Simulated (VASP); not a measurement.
# Li4Si (I4/mmm) in VASP: single point with PBE

Aim: the single point of Li4Si with PBE.

Program: VASP 6.6.1. These are calculated values, not measurements. Logs are shortened: lines on timing, memory, paths and dates and some standing lists are left out, and cuts for length are marked.

### Step 1. The cell of the first run

The structure is tetragonal, space group I4/mmm (No. 139). Conventional cell: a = 4.546 Å, b = 4.546 Å, c = 7.131 Å, α = 90.00°, β = 90.00°, γ = 90.00°. Li (site symmetry -4m2) has 8 Li at 2.38 to 3.21 Å and 4 Si at 2.89 Å within 3.3 Å. Li (site symmetry 4mm) has 5 Li at 2.16 to 2.38 Å and 1 Si at 2.49 Å within 2.9 Å. Si (site symmetry 4/mmm) has 18 Li at 2.49 to 3.39 Å within 3.4 Å.

The cell was generated, and may not be a known phase.

### Step 2. Single point, PBE

INCAR reads:

```
PREC = Accurate
ENCUT = 750
EDIFF = 1E-6
ISMEAR = 0
SIGMA = 0.2
LREAL = F
LASPH = T
NELM = 120
ALGO = Normal
ISIF = 2
LWAVE = F
LCHARG = F
GGA = PE
NBANDS = 16
GGA_COMPAT = F
```

KPOINTS reads:

```
regular mesh
0
Gamma
  6 6 6
```

POSCAR reads:

```
Li4Si
1.0
   -2.2730904408      2.2730904408      3.5654926450
    2.2730904408     -2.2730904408      3.5654926450
    2.2730904408      2.2730904408     -3.5654926450
Li Si
4 1
Direct
    0.7500000000      0.2500000000      0.5000000000
    0.3488800279      0.3488800279      0.0000000000
    0.6511199721      0.6511199721      0.0000000000
    0.2500000000      0.7500000000      0.5000000000
    0.0000000000      0.0000000000      0.0000000000
```

Potentials or basis: VASP PAW PBE potentials, release 64 (Li_sv, Si).

Launch:

```bash
> cat potpaw_PBE.64/Li_sv/POTCAR potpaw_PBE.64/Si/POTCAR > POTCAR
> mpirun -np 1 vasp_std > vasp.out
```

OUTCAR:

```text
PREC = Accurate
   ENCUT = 750
   EDIFF = 1E-6
   ISMEAR = 0
   LREAL = F
   LASPH = T
   NELM = 120
   ISIF = 2
   GGA = PE

 ion  position               nearest neighbor table
   1  0.750  0.250  0.500-   2 2.38   3 2.38   2 2.38   3 2.38
   2  0.349  0.349  0.000-   3 2.16   4 2.38   1 2.38   1 2.38   4 2.38   5 2.49
   3  0.651  0.651  0.000-   2 2.16   1 2.38   4 2.38   1 2.38   4 2.38   5 2.49
   4  0.250  0.750  0.500-   2 2.38   3 2.38   2 2.38   3 2.38
   5  0.000  0.000  0.000-   2 2.49   3 2.49

  LATTYP: Found a body centered tetragonal cell.
 ALAT       =     4.5461808816
 C/A-ratio  =     1.5685661164

  Lattice vectors:

 A1 = (  -2.2730904408,   2.2730904408,   3.5654926450)
 A2 = (   2.2730904408,  -2.2730904408,   3.5654926450)
 A3 = (   2.2730904408,   2.2730904408,  -3.5654926450)

Analysis of symmetry for initial positions (statically):
=====================================================================
 Subroutine PRICEL returns:
 Original cell was already a primitive cell.

 Routine SETGRP: Setting up the symmetry group for a
 body centered tetragonal supercell.

 Subroutine GETGRP returns: Found 16 space group operations
 (whereof 16 operations were pure point group operations)
 out of a pool of 16 trial point group operations.

The static configuration has the point symmetry D_4h.

Analysis of symmetry for dynamics (positions and initial velocities):
=====================================================================
 Subroutine PRICEL returns:
 Original cell was already a primitive cell.

 Routine SETGRP: Setting up the symmetry group for a
 body centered tetragonal supercell.

 Subroutine GETGRP returns: Found 16 space group operations
 (whereof 16 operations were pure point group operations)
 out of a pool of 16 trial point group operations.

The dynamic configuration has the point symmetry D_4h.

 Subroutine INISYM returns: Found 16 space group operations
 (whereof 16 operations are pure point group operations),
 and found     1 'primitive' translations

----------------------------------------------------------------------------------------

                                     Primitive cell

  volume of cell :      73.6907

  direct lattice vectors                    reciprocal lattice vectors
    -2.273090441  2.273090441  3.565492645     0.000000000  0.219964851  0.140233076
     2.273090441 -2.273090441  3.565492645     0.219964851  0.000000000  0.140233076
     2.273090441  2.273090441 -3.565492645     0.219964851  0.219964851  0.000000000

  length of vectors
     4.800689337  4.800689337  4.800689337     0.260863664  0.260863664  0.311077275

  position of ions in fractional coordinates (direct lattice)
     0.750000000  0.250000000  0.500000000
     0.348880028  0.348880028  0.000000000
     0.651119972  0.651119972  0.000000000
     0.250000000  0.750000000  0.500000000
     0.000000000  0.000000000  0.000000000

  ion indices of the primitive-cell ions
   primitive index   ion index
                 1           1
                 2           2
                 3           3
                 4           4
                 5           5

----------------------------------------------------------------------------------------

 KPOINTS: regular mesh

Automatic generation of k-mesh.
 Grid dimensions read from file:
 generate k-points for:    6    6    6

 Generating k-lattice:

  Cartesian coordinates                     Fractional coordinates (reciprocal lattice)
     0.000000000  0.036660808  0.023372179     0.166666667 -0.000000000  0.000000000
     0.036660808  0.000000000  0.023372179    -0.000000000  0.166666667  0.000000000
     0.036660808  0.036660808  0.000000000     0.000000000  0.000000000  0.166666667

  Length of vectors
     0.043477277  0.043477277  0.051846213

  Shift w.r.t. Gamma in fractional coordinates (k-lattice)
     0.000000000  0.000000000  0.000000000

 Subroutine IBZKPT returns following result:
 ===========================================

 Found     30 irreducible k-points:

 Following reciprocal coordinates:
            Coordinates               Weight
  0.000000  0.000000  0.000000      1.000000
  0.166667  0.000000  0.000000      8.000000
  0.333333  0.000000 -0.000000      8.000000
  0.500000 -0.000000  0.000000      4.000000
  0.166667  0.166667 -0.000000      8.000000
  0.333333  0.166667 -0.000000     16.000000
[... 16 lines left out ...]
 -0.333333 -0.333333  0.166667      8.000000
 -0.166667 -0.333333  0.166667      8.000000
 [... further k-points ...]
   k-points           NKPTS =     30   k-points in BZ     NKDIM =     30   number of bands    NBANDS=     16
   number of dos      NEDOS =    301   number of ions     NIONS =      5
   total plane-waves  NPLWV = 110592
   dimension x,y,z NGX =    48 NGY =   48 NGZ =   48
   dimension x,y,z NGXF=    96 NGYF=   96 NGZF=   96
   ions per type =               4   1
   NGX,Y,Z   is equivalent  to a cutoff of  16.62, 16.62, 16.62 a.u.
   NGXF,Y,Z  is equivalent  to a cutoff of  33.24, 33.24, 33.24 a.u.
 SYSTEM =  unknown system
   PREC   = accura    normal or accurate (medium, high low for compatibility)
   ISTART =      0    job   : 0-new  1-cont  2-samecut
   ICHARG =      2    charge: 1-file 2-atom 10-const
   ISPIN  =      1    spin polarized calculation?
   LNONCOLLINEAR =      F non collinear calculations
   LSORBIT =      F    spin-orbit coupling
   LASPH  =      T    aspherical Exc in radial PAW
   ENCUT  =  750.0 eV  55.12 Ry    7.42 a.u.  10.72 10.72 10.72*2*pi/ulx,y,z
   NELM   =    120;   NELMIN=  2; NELMDL= -5     # of ELM steps
   EDIFF  = 0.1E-05   stopping-criterion for ELM
   LREAL  =      F    real-space projection
   EDIFFG = 0.1E-04   stopping-criterion for IOM
   NSW    =      0    number of steps for IOM
   IBRION =     -1    ionic relax: 0-MD 1-quasi-New 2-CG
   NFREE  =      0    steps in history (QN), initial steepest desc. (CG)
   ISIF   =      2    stress and relaxation
   ISYM   =      2    0-nonsym 1-usesym 2-fastsym
   POTIM  = 0.5000    time-step for ionic-motion
   TEBEG  =    0.0;   TEEND  =   0.0 temperature during run
   PSTRESS=    0.0 pullay stress
   NELECT =      16.0000    total number of electrons
   NUPDOWN=      -1.0000    fix difference up-down
   EMIN   =  10.00;   EMAX   =-10.00  energy-range for DOS
   EFERMI =   0.00;   METHOD = LEGACY
   ISMEAR =     0;   SIGMA  =   0.20  broadening in eV -4-tet -1-fermi 0-gaus
   EFERMI_NEDOS =   21; number of points for ismear=-14 and -15
   IALGO  =     38    algorithm
   IMIX   =      4    mixing-type and parameters
     AMIX     =   0.40;   BMIX     =  1.00
     AMIX_MAG =   1.60;   BMIX_MAG =  1.00
  volume/ion in A,a.u.               =      14.74        99.46
  Fermi-wavevector in a.u.,A,eV,Ry     =   0.983959  1.859414 13.172835  0.968176
  Thomas-Fermi vector in A             =   2.115156
   LORBIT       =      0    0 simple, 1 ext, 2 COOP (PROOUT), +10 PAW based schemes
   GGA     = PE    functional components
   LHFCALC =     F    Hartree Fock is set to
   AEXX    =    0.0000 exact exchange contribution
   IVDW    =     0    specifies the selected vdW correction
   LEPSILON=     F    determine dielectric tensor
   LRPA    =     F    only Hartree local field effects (RPA)
 non-spin polarized calculation
 Gauss-broadening in eV      SIGMA  =   0.20
  energy-cutoff  :      750.00
  volume of cell :       73.69
 maximum number of plane-waves:      3458
 NGX is ok and might be reduce to    48

 number of electron      16.0000002 magnetization

 Free energy of the ion-electron system (eV)
  ---------------------------------------------------
  ext. energy  EPLUGINS =         0.00000000
  ---------------------------------------------------
  free energy    TOTEN  =       -12.92280929 eV

  energy without entropy =      -12.91311518  energy(sigma->0) =      -12.91796223

 E-fermi :   3.5075     XC(G=0):  -8.5392

 val. band max:        3.2722799863   @ k =   0.1667   0.0000   0.0000
 cond. band min:       3.5952043286   @ k =  -0.1667   0.1667   0.1667
 fundamental gap:      0.3229243423
 Fermi energy:         3.5075287483

 k-point     1 :       0.0000    0.0000    0.0000
  band No.  band energies     occupation
      1     -43.8946      2.00000
      2     -43.7930      2.00000
      3     -43.2210      2.00000
      4     -43.2205      2.00000
      5      -4.5286      2.00000
      6       2.8580      2.00000
[... 8 lines left out ...]
     15       7.6964      0.00000
     16       9.7008      0.00000

 k-point     2 :       0.1667    0.0000    0.0000
  band No.  band energies     occupation
      1     -43.8928      2.00000
      2     -43.7939      2.00000
      3     -43.2216      2.00000
      4     -43.2210      2.00000
      5      -4.3883      2.00000
      6       1.8501      2.00000
[... 8 lines left out ...]
     15       8.0473      0.00000
     16      10.0627      0.00000

 k-point     3 :       0.3333    0.0000   -0.0000
  band No.  band energies     occupation
      1     -43.8889      2.00000
      2     -43.7958      2.00000
      3     -43.2226      2.00000
      4     -43.2221      2.00000
      5      -4.0442      2.00000
      6       0.3668      2.00000
[... 8 lines left out ...]
     15       9.8102      0.00000
     16      10.6650      0.00000

 k-point     4 :       0.5000   -0.0000    0.0000
  band No.  band energies     occupation
      1     -43.8868      2.00000
      2     -43.7968      2.00000
      3     -43.2230      2.00000
      4     -43.2228      2.00000
      5      -3.8193      2.00000
      6      -0.2627      2.00000
[... 8 lines left out ...]
     15      10.4032      0.00000
     16      11.0614      0.00000

 k-point     5 :       0.1667    0.1667   -0.0000
  band No.  band energies     occupation
      1     -43.8902      2.00000
      2     -43.7955      2.00000
      3     -43.2222      2.00000
      4     -43.2213      2.00000
      5      -4.1874      2.00000
      6       1.1963      2.00000
[... 8 lines left out ...]
     15       8.9135      0.00000
     16      10.4714      0.00000

 k-point     6 :       0.3333    0.1667   -0.0000
  band No.  band energies     occupation
      1     -43.8869      2.00000
      2     -43.7967      2.00000
      3     -43.2234      2.00000
      4     -43.2224      2.00000
      5      -3.8450      2.00000
      6       0.2012      2.00000
[... 8 lines left out ...]
     15       9.9295      0.00000
     16      11.1355      0.00000
[... 267 lines left out ...]
 k-point    21 :      -0.3333    0.5000    0.1667
  band No.  band energies     occupation
      1     -43.8847      2.00000
      2     -43.7991      2.00000
      3     -43.2238      2.00000
      4     -43.2218      2.00000
      5      -3.6520      2.00000
      6       0.1550      2.00000
[... 8 lines left out ...]
     15      10.1571      0.00000
     16      10.2881      0.00000

 k-point    22 :      -0.1667    0.5000    0.1667
  band No.  band energies     occupation
      1     -43.8860      2.00000
      2     -43.7989      2.00000
      3     -43.2231      2.00000
      4     -43.2213      2.00000
      5      -3.8130      2.00000
      6      -0.0333      2.00000
[... 8 lines left out ...]
     15       9.9075      0.00000
     16      10.7217      0.00000

 k-point    23 :      -0.3333   -0.3333    0.1667
  band No.  band energies     occupation
      1     -43.8859      2.00000
      2     -43.8001      2.00000
      3     -43.2227      2.00000
      4     -43.2204      2.00000
      5      -3.8717      2.00000
      6       0.4599      2.00000
[... 8 lines left out ...]
     15       9.7620      0.00000
     16      11.5411      0.00000

 k-point    24 :      -0.1667   -0.3333    0.1667
  band No.  band energies     occupation
      1     -43.8887      2.00000
      2     -43.7983      2.00000
      3     -43.2220      2.00000
      4     -43.2201      2.00000
      5      -4.1235      2.00000
      6       0.8482      2.00000
[... 8 lines left out ...]
     15       9.1584      0.00000
     16      11.4710      0.00000

 [... further k-points ...]

------------------------ aborting loop because EDIFF is reached ----------------------------------------

  FORCE on cell =-STRESS in cart. coord.  units (eV):
  Direction    XX          YY          ZZ          XY          YZ          ZX
  --------------------------------------------------------------------------------------
  -------------------------------------------------------------------------------------
  Total        0.2606016      0.2606016     -0.0298194      0.0000000      0.0000000      0.0000000
  in kB        5.6659761      5.6659761     -0.6483304      0.0000000      0.0000000      0.0000000
  external PRESSURE =       3.5612072 kB  Pullay stress =       0.0000000 kB

 VOLUME and BASIS-vectors are now :
 -----------------------------------------------------------------------------
  energy-cutoff  :      750.00
  volume of cell :       73.69
      direct lattice vectors                 reciprocal lattice vectors
    -2.273090441  2.273090441  3.565492645     0.000000000  0.219964851  0.140233076
     2.273090441 -2.273090441  3.565492645     0.219964851  0.000000000  0.140233076
     2.273090441  2.273090441 -3.565492645     0.219964851  0.219964851  0.000000000

 POSITION                                       TOTAL-FORCE (eV/Angst)
 -----------------------------------------------------------------------------------
      0.00000      2.27309      1.78275         0.000000      0.000000     -0.000000
      0.00000      0.00000      2.48786        -0.000000     -0.000000     -0.007780
      0.00000      0.00000      4.64313         0.000000      0.000000      0.007780
      2.27309      0.00000      1.78275         0.000000      0.000000      0.000000
      0.00000      0.00000      0.00000         0.000000      0.000000     -0.000000
 -----------------------------------------------------------------------------------
    total drift:                                0.000000      0.000000     -0.000000

  FREE ENERGIE OF THE ION-ELECTRON SYSTEM (eV)
  ---------------------------------------------------
  free  energy   TOTEN  =       -12.9228092858 eV

  energy  without entropy=      -12.9131151806  energy(sigma->0) =      -12.91796223
```

It took 70 s on 1 thread of Intel Xeon 8481C, shared host; peak memory 0.31 GiB.

What came out:

```
Free energy            : -12.9228 eV
Pressure               : 0.4 GPa
Largest force          : 0.008 eV/Å
Band gap on the k mesh : zero (bands 8 and 9 overlap by 0.55 eV)
```

Forces on the atoms (eV/Å):
```
Li   0.000  0.000  0.000
Li   0.000  0.000 -0.008
Li   0.000  0.000  0.008
Li   0.000  0.000  0.000
Si   0.000  0.000  0.000
```

The gap in the log of VASP goes by the Fermi energy; the results here count the filled bands.